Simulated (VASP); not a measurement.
# InP in VASP: further runs, part 2 of 2

VASP 6.6.1.

## Step 3: Single point, PBE+D3(BJ)

File INCAR:

```
ALGO = Normal
DIPOL = 0.5 0.5 0.385
EDIFF = 1E-6
ENCUT = 400
GGA = PE
GGA_COMPAT = False
IDIPOL = 3
ISIF = 2
ISMEAR = 0
IVDW = 12
LASPH = True
LCHARG = False
LDIPOL = True
LREAL = False
LWAVE = False
NBANDS = 26
NELM = 120
NELMDL = -8
PREC = Accurate
SIGMA = 0.05
```

File KPOINTS:

```
k-points
0
Gamma
  9 9 1
```

File POSCAR:

```
InP
1.0
    4.2027845881      0.0000000000      0.0000000000
   -2.1013922941      3.6397182199      0.0000000000
    0.0000000000      0.0000000000     18.5084778349
In P
2 2
Direct
    0.3333333333      0.6666666667      0.2703754983
    0.0000000000      1.0000000000      0.5277839659
    0.6666666667      0.3333333333      0.2431318253
    0.3333333333      0.6666666667      0.5005402929
```

Potentials or basis: VASP PAW PBE potentials, release 64 (In_d, P).

Launch:

```sh
cat potpaw_PBE.64/In_d/POTCAR potpaw_PBE.64/P/POTCAR > POTCAR
mpirun -np 1 vasp_std > vasp.out
```

OUTCAR:

```text
EDIFF = 1E-6
   ENCUT = 400
   GGA = PE
   ISIF = 2
   ISMEAR = 0
   IVDW = 12
   LASPH = True
   LREAL = False
   NELM = 120
   NELMDL = -8
   PREC = Accurate
 IVDW          = 12

 ion  position               nearest neighbor table
   1  0.333  0.667  0.270-   3 2.48   3 2.48   3 2.48
   2  0.000  0.000  0.528-   4 2.48   4 2.48   4 2.48
   3  0.667  0.333  0.243-   1 2.48   1 2.48   1 2.48
   4  0.333  0.667  0.501-   2 2.48   2 2.48   2 2.48

  LATTYP: Found a hexagonal cell.
 ALAT       =     4.2027845881
 C/A-ratio  =     4.4038606897

  Lattice vectors:

 A1 = (   4.2027845881,   0.0000000000,   0.0000000000)
 A2 = (  -2.1013922941,   3.6397182199,   0.0000000000)
 A3 = (   0.0000000000,   0.0000000000,  18.5084778349)

Analysis of symmetry for initial positions (statically):
=====================================================================
 Subroutine PRICEL returns:
 Original cell was already a primitive cell.

 Routine SETGRP: Setting up the symmetry group for a
 hexagonal supercell.

 Subroutine GETGRP returns: Found  6 space group operations
 (whereof  6 operations were pure point group operations)
 out of a pool of 24 trial point group operations.

The static configuration has the point symmetry C_3v.

Analysis of symmetry for dynamics (positions and initial velocities):
=====================================================================
 Subroutine PRICEL returns:
 Original cell was already a primitive cell.

 Routine SETGRP: Setting up the symmetry group for a
 hexagonal supercell.

 Subroutine GETGRP returns: Found  6 space group operations
 (whereof  6 operations were pure point group operations)
 out of a pool of 24 trial point group operations.

The dynamic configuration has the point symmetry C_3v.

 Subroutine INISYM returns: Found  6 space group operations
 (whereof  6 operations are pure point group operations),
 and found     1 'primitive' translations

[... 111 lines left out ...]
   LHFCALC =     F    Hartree Fock is set to
   AEXX    =    0.0000 exact exchange contribution
   IVDW    =    12    specifies the selected vdW correction
   LEPSILON=     F    determine dielectric tensor
   LRPA    =     F    only Hartree local field effects (RPA)
 non-spin polarized calculation
 Gauss-broadening in eV      SIGMA  =   0.05
  energy-cutoff  :      400.00
  volume of cell :      283.12
 maximum number of plane-waves:      5175
 NGX is ok and might be reduce to    28
   NGX = 13   NGY = 13   NGZ = 61

 number of electron      35.9999987 magnetization

 dipolmoment           0.000000      0.000000     -0.179314 electrons x Angstroem

 Free energy of the ion-electron system (eV)
  ---------------------------------------------------
  ext. energy  EPLUGINS =         0.00000000
  ---------------------------------------------------
  free energy    TOTEN  =       -15.13042442 eV

  energy without entropy =      -15.13008185  energy(sigma->0) =      -15.13025314

 E-fermi :  -1.0279     XC(G=0):  -4.2496

 val. band max:       -1.0854590835   @ k =   0.3333   0.3333   0.0000
 cond. band min:      -0.9833420230   @ k =   0.0000   0.0000   0.0000
 fundamental gap:      0.1021170605
 Fermi energy:        -1.0279235188

 k-point     1 :       0.0000    0.0000    0.0000
  band No.  band energies     occupation
      1     -16.2507      2.00000
      2     -16.1108      2.00000
      3     -16.1108      2.00000
      4     -16.0118      2.00000
      5     -16.0118      2.00000
      6     -15.1499      2.00000
[... 337 lines left out ...]
     25       4.7127      0.00000
     26       4.9905      0.00000

------------------------ aborting loop because EDIFF is reached ----------------------------------------

 vacuum level on the upper side and lower side of the slab       (xc-potential included)        -1.038         1.016

 Edisp (eV)   -0.65828

 E8    (eV) :    -0.2992

  FORCE on cell =-STRESS in cart. coord.  units (eV):
  Direction    XX          YY          ZZ          XY          YZ          ZX
  --------------------------------------------------------------------------------------
  -------------------------------------------------------------------------------------
  Total      -0.09126    -0.09126    -0.77094     0.00000     0.00000    -0.00000
  in kB      -0.51641    -0.51641    -4.36270     0.00000     0.00000    -0.00000
  external pressure =       -1.80 kB  Pullay stress =        0.00 kB

 VOLUME and BASIS-vectors are now :
 -----------------------------------------------------------------------------
  energy-cutoff  :      400.00
  volume of cell :      283.12
      direct lattice vectors                 reciprocal lattice vectors
     4.202784588  0.000000000  0.000000000     0.237937486  0.137373272  0.000000000
    -2.101392294  3.639718220  0.000000000     0.000000000  0.274746543  0.000000000
     0.000000000  0.000000000 18.508477835     0.000000000  0.000000000  0.054029295

 POSITION                                       TOTAL-FORCE (eV/Angst)
 -----------------------------------------------------------------------------------
     -0.00000      2.42648      5.00424         0.000000     -0.000000      0.137701
      0.00000      0.00000      9.76848        -0.000000      0.000000     -0.064317
      2.10139      1.21324      4.50000        -0.000000      0.000000      0.024074
     -0.00000      2.42648      9.26424         0.000000      0.000000     -0.097458
 -----------------------------------------------------------------------------------
    total drift:                                0.000001     -0.000002      0.000732

  FREE ENERGIE OF THE ION-ELECTRON SYSTEM (eV)
  ---------------------------------------------------
  free  energy   TOTEN  =       -15.7887042792 eV

  energy  without entropy=      -15.7883617098  energy(sigma->0) =      -15.78853299

 vacuum level on the upper side and lower side of the slab         2.420         4.574
```

stdout:

```text
POSCAR found type information on POSCAR InP
 POSCAR found :  2 types and       4 ions
 scaLAPACK will be used
 LDA part: xc-table for (Slater+PW92), standard interpolation
 POSCAR, INCAR and KPOINTS ok, starting setup
 FFT: planning ... GRIDC
 FFT: planning ... GRID_SOFT
 FFT: planning ... GRID
 WAVECAR not read
 entering main loop
```

Wall time 77 s (1 thread of Intel Xeon Platinum 8488C (Sapphire Rapids), shared host); peak memory 0.32 GiB.

What came out:

* Free energy: -15.7887 eV
* Largest force: 0.138 eV/Å
* Band gap on the k mesh: 0.10 eV (least direct gap 0.25 eV)
* Dispersion energy per atom: -0.165 eV

Forces in eV/Å, atoms in the order of the input:
```
In   0.000  0.000  0.138
In   0.000  0.000 -0.064
P    0.000  0.000  0.024
P    0.000  0.000 -0.097
```

Levels at points of the mesh, in eV from the valence-band top:
```csv
k point,band 14,band 15,band 16,band 17,band 18,band 19,band 20,band 21,band 22,band 23
"(0.00, 0.00, 0.00)",-1.91,-1.25,-1.25,-0.15,-0.15,0.10,1.17,2.44,3.92,3.92
```

Caveat: semilocal functionals underestimate gaps, and a narrow one can read as zero; spin-orbit coupling is left out, which moves the levels of the heavy elements.

## Step 4: Single point, PBE+D3(BJ)

File INCAR:

```
SYSTEM = InP
  PREC = Accurate
  ENCUT = 400
  EDIFF = 1E-6
  ISMEAR = 0
  SIGMA = 0.05
  LREAL = .False.
  LASPH = .True.
  NELM = 120
  ALGO = Normal
  ISIF = 2
  LWAVE = .False.
  LCHARG = .False.
  LDIPOL = .True.
  IDIPOL = 3
  DIPOL = 0.5 0.5 0.412
  GGA = PE
  IVDW = 12
  NBANDS = 26
  GGA_COMPAT = .False.
  NELMDL = -8
```

File KPOINTS:

```
regular mesh
0
Gamma
  9 9 1
  0 0 0
```

File POSCAR:

```
InP
1.0
    4.2027845881      0.0000000000      0.0000000000
   -2.1013922941      3.6397182199      0.0000000000
    0.0000000000      0.0000000000     18.5084778349
In P
2 2
Direct
    0.3333333333      0.6666666667      0.2703754983
    0.0000000000      1.0000000000      0.5818132604
    0.6666666667      0.3333333333      0.2431318253
    0.3333333333      0.6666666667      0.5545695875
```

Launch:

```sh
cat potpaw_PBE.64/In_d/POTCAR potpaw_PBE.64/P/POTCAR > POTCAR
mpirun -np 1 vasp_std > vasp.out
```

Wall time 67 s (1 thread of Intel Xeon Platinum 8488C (Sapphire Rapids), shared host); peak memory 0.32 GiB.

The run converged. Its results:

| Quantity | Value |
| --- | --- |
| Free energy | -15.6848 eV |
| Largest force | 0.046 eV/Å |
| Band gap on the k mesh | 0.14 eV (least direct gap 0.30 eV) |
| Dispersion energy per atom | -0.147 eV |

Forces on the atoms (eV/Å):
```
In   0.000  0.000  0.046
In   0.000  0.000 -0.031
P    0.000  0.000  0.016
P    0.000  0.000 -0.031
```

Levels at points of the mesh, in eV from the valence-band top:
```csv
k point,band 16,band 17,band 18,band 19,band 20,band 21
"(0.00, 0.00, 0.00)",-1.18,-0.16,-0.16,0.14,1.16,2.52
```

Caveat: semilocal functionals underestimate gaps, and a narrow one can read as zero; spin-orbit coupling is left out, which moves the levels of the heavy elements.

## Step 5: Single point, PBE+D3(BJ) (layers slid over each other)

File INCAR:

```
PREC = Accurate
ENCUT = 400
EDIFF = 1E-6
ISMEAR = 0
SIGMA = 0.05
LREAL = False
LASPH = True
NELM = 120
ALGO = Normal
ISIF = 2
LWAVE = False
LCHARG = False
LDIPOL = True
IDIPOL = 3
DIPOL = 0.5 0.5 0.364
GGA = PE
IVDW = 12
NBANDS = 26
GGA_COMPAT = False
NELMDL = -8
```

File KPOINTS:

```
Automatic mesh
0
Gamma
  9 9 1
```

File POSCAR:

```
InP
1.0
    4.2027845881      0.0000000000      0.0000000000
   -2.1013922941      3.6397182199      0.0000000000
    0.0000000000      0.0000000000     18.5084778349
In P
2 2
Direct
    0.3333333333      0.6666666667      0.2703754983
    0.3333333333      0.6666666667      0.4845605303
    0.6666666667      0.3333333333      0.2431318253
    0.6666666667      0.3333333333      0.4573168573
```

Launch:

```sh
cat potpaw_PBE.64/In_d/POTCAR potpaw_PBE.64/P/POTCAR > POTCAR
mpirun -np 1 vasp_std > vasp.out
```

Wall time 71 s (1 thread of Intel Xeon Platinum 8488C (Sapphire Rapids), shared host); peak memory 0.31 GiB.

It converged, with:

- Free energy: -15.6951 eV
- Largest force: 0.186 eV/Å
- Band gap on the k mesh: 0.09 eV (least direct gap 0.51 eV)
- Dispersion energy per atom: -0.188 eV

Forces in eV/Å, atoms in the order of the input:
```
In   0.000  0.000 -0.062
In   0.000  0.000  0.186
P    0.000  0.000 -0.168
P    0.000  0.000  0.045
```

Levels at points of the mesh, in eV from the valence-band top:
| k point | band 15 | band 16 | band 17 | band 18 | band 19 | band 20 | band 21 | band 22 |
| --- | --- | --- | --- | --- | --- | --- | --- | --- |
| (0.00, 0.00, 0.00) | -1.27 | -1.27 | -0.42 | -0.42 | 0.09 | 0.95 | 2.54 | 3.86 |

Caveat: the cell differs from its parent crystal (layers slid over each other); semilocal functionals underestimate gaps, and a narrow one can read as zero; spin-orbit coupling is left out, which moves the levels of the heavy elements.

## Step 6: Overview

| cell | gap on the mesh (eV) | largest force (eV/Å) |
| --- | --- | --- |
| as given, atomic positions A | 0.08 | 0.24 |
| as given, atomic positions B | 0.10 | 0.14 |
| as given, atomic positions C | 0.14 | 0.05 |
| as given, atomic positions D | 0.09 | 0.19 |

Alike in all rows: task single point; level PBE+D3(BJ); potentials or basis VASP PAW PBE potentials, release 64 (In_d, P); no spin polarisation; k mesh 9 × 9 × 1; cutoff (eV) 400; smearing gaussian 0.05 eV.

Caveats: semilocal functionals underestimate gaps, and a narrow one can read as zero; spin-orbit coupling is left out, which moves the levels of the heavy elements.

Absolute energies hang on the potentials; compare differences alone.
